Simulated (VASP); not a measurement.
A run of VASP 6.6.1:

The input INCAR:

```
PREC = Accurate
ENCUT = 650
EDIFF = 1E-6
ISMEAR = -1
SIGMA = 0.05
LREAL = Auto
LASPH = T
NELM = 120
ALGO = Normal
ISIF = 2
LWAVE = F
LCHARG = F
GGA = PS
ISYM = -1
NBANDS = 192
GGA_COMPAT = F
```

Contents of KPOINTS:

```
explicit points
1
Reciprocal
  0.25000000   0.25000000   0.25000000 1
```

The input POSCAR:

```
LiF
1.0
    8.0151850000      0.0000000000      0.0000000000
    0.0000000000      8.0151850000      0.0000000000
    0.0000000000      0.0000000000      8.0151850000
F Li
31 31
Direct
    0.2492190000      0.0059830000      0.0060420000
    0.2482240000      0.0069710000      0.4934800000
    0.2482180000      0.4934280000      0.0069980000
    0.2388670000      0.4941530000      0.4942230000
    0.7510820000      0.0015490000      0.0016260000
    0.7526000000      0.0025650000      0.4985660000
    0.7526000000      0.4985120000      0.0026410000
    0.7652890000      0.4988860000      0.4989470000
    0.0063380000      0.2488770000      0.0060590000
    0.0073050000      0.2478680000      0.4934970000
    0.0019110000      0.7507280000      0.0016340000
    0.0029290000      0.7522530000      0.4985650000
    0.4937860000      0.2478590000      0.0069780000
    0.4945340000      0.2385140000      0.4942290000
    0.4988570000      0.7522420000      0.0026370000
    0.4992350000      0.7649310000      0.4989370000
    0.0063270000      0.0059890000      0.2489410000
    0.0019110000      0.0015560000      0.7507900000
    0.0073220000      0.4934150000      0.2479350000
    0.0029220000      0.4985150000      0.7523170000
    0.4937600000      0.0069580000      0.2479210000
    0.4988630000      0.0025590000      0.7523060000
    0.4944820000      0.4941160000      0.2385700000
    0.4992420000      0.4988930000      0.7649860000
    0.2503820000      0.2500270000      0.7489850000
    0.2503790000      0.7489060000      0.2500850000
    0.2507350000      0.7498340000      0.7498900000
    0.7492580000      0.2500230000      0.2500820000
    0.7501950000      0.2503860000      0.7498990000
    0.7501710000      0.7498170000      0.2504490000
    0.7503860000      0.7500270000      0.7500920000
    0.0004080000      0.0000570000      0.0001190000
    0.0005080000      0.0001660000      0.4994440000
    0.0005050000      0.4993860000      0.0002330000
    0.0013340000      0.4995720000      0.4996500000
    0.4997330000      0.0001510000      0.0002060000
    0.4999390000      0.0009790000      0.4996610000
    0.4999330000      0.4995820000      0.0010340000
    0.2519410000      0.2515910000      0.9758110000
    0.2576620000      0.2572770000      0.5213260000
    0.2520910000      0.7468470000      0.9968160000
    0.2584120000      0.7409300000      0.5030540000
    0.7472320000      0.2517500000      0.9968240000
    0.7412780000      0.2580620000      0.5030630000
    0.7482790000      0.7479130000      0.9987970000
    0.7426790000      0.7423300000      0.5015350000
    0.2519180000      0.9757260000      0.2516670000
    0.2520970000      0.9967560000      0.7468980000
    0.2576060000      0.5212430000      0.2573200000
    0.2584020000      0.5029950000      0.7410410000
    0.7472290000      0.9967420000      0.2518210000
    0.7482810000      0.9987300000      0.7479740000
    0.7412420000      0.5029760000      0.2581280000
    0.7426950000      0.5014730000      0.7424110000
    0.9760830000      0.2516080000      0.2516920000
    0.9971220000      0.2517530000      0.7468870000
    0.9970990000      0.7468010000      0.2518220000
    0.9990840000      0.7479110000      0.7479620000
    0.5216020000      0.2571980000      0.2572990000
    0.5033570000      0.2580390000      0.7410680000
    0.5033250000      0.7409720000      0.2580930000
    0.5018280000      0.7423410000      0.7424000000
```

Potentials or basis: VASP PAW PBE potentials, release 64 (F, Li_sv).

Run with:

```bash
$ cat potpaw_PBE.64/F/POTCAR potpaw_PBE.64/Li_sv/POTCAR > POTCAR
$ mpirun -np 1 vasp_std > vasp.out
```

Hardware: 1 thread of Intel(R) Xeon(R) Platinum 8488C (Sapphire Rapids) (shared host).

Estimate the wall time of this run.

Run time: 5.1 min on 1 thread of Intel(R) Xeon(R) Platinum 8488C (Sapphire Rapids), with other jobs on the host, peak memory 0.68 GiB. Counts: scf iterations 18, k points 1.
